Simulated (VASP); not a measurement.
Write the native input for VASP 6.6.1 that does the following.

```
Task                   : single point
Functional             : PBE
Potentials or basis    : VASP PAW PBE potentials, release 64 (Ru_pv)
Cutoff                 : 520 eV
k mesh                 : 10 × 10 × 10
Occupations            : fermi-dirac, width 0.03 eV
Spin                   : no spin polarisation
Dipole correction      : no
Further INCAR settings : ALGO = Normal; EDIFF = 1e-07; NBANDS = 21
```

The structure of Ru lies in POSCAR:

```
Ru
1.0
    0.0000000000      2.7546714845      2.6724459283
    2.7546714845      0.0000000000      2.6724459283
    2.7546714845      2.7546714845      0.0000000000
Ru
2
Direct
    0.0000000000      0.0000000000      0.0000000000
    0.2500000000      0.2500000000      0.2500000000
```

This cell differs from its parent crystal: z stretched by -2 % at fixed volume.

One way to write it, as run:

INCAR

```
SYSTEM = Ru
  PREC = Accurate
  ENCUT = 520
  EDIFF = 1E-7
  ISMEAR = -1
  SIGMA = 0.03
  LREAL = .FALSE.
  LASPH = .TRUE.
  NELM = 100
  ALGO = Normal
  ISIF = 2
  LWAVE = .FALSE.
  LCHARG = .TRUE.
  GGA = PE
  LELF = .TRUE.
  LVHAR = .TRUE.
  NBANDS = 21
```

KPOINTS

```
regular mesh
0
G
  10 10 10
  0 0 0
```

Potentials or basis: VASP PAW PBE potentials, release 64 (Ru_pv).

The run is started by

```console
$ cat potpaw_PBE.64/Ru_pv/POTCAR > POTCAR
$ mpirun -np 1 vasp_std > vasp.out
```

It gave:

```
Pressure               : 0.2 GPa
Band gap on the k mesh : zero (band 14 reaches 7.49 eV, above the bottom of band 15 at 6.57 eV)
```

Wall time 49 s on 1 thread of AMD EPYC 9R45 96-Core Processor (Zen 5), with other jobs on the host, peak memory 0.18 GiB.
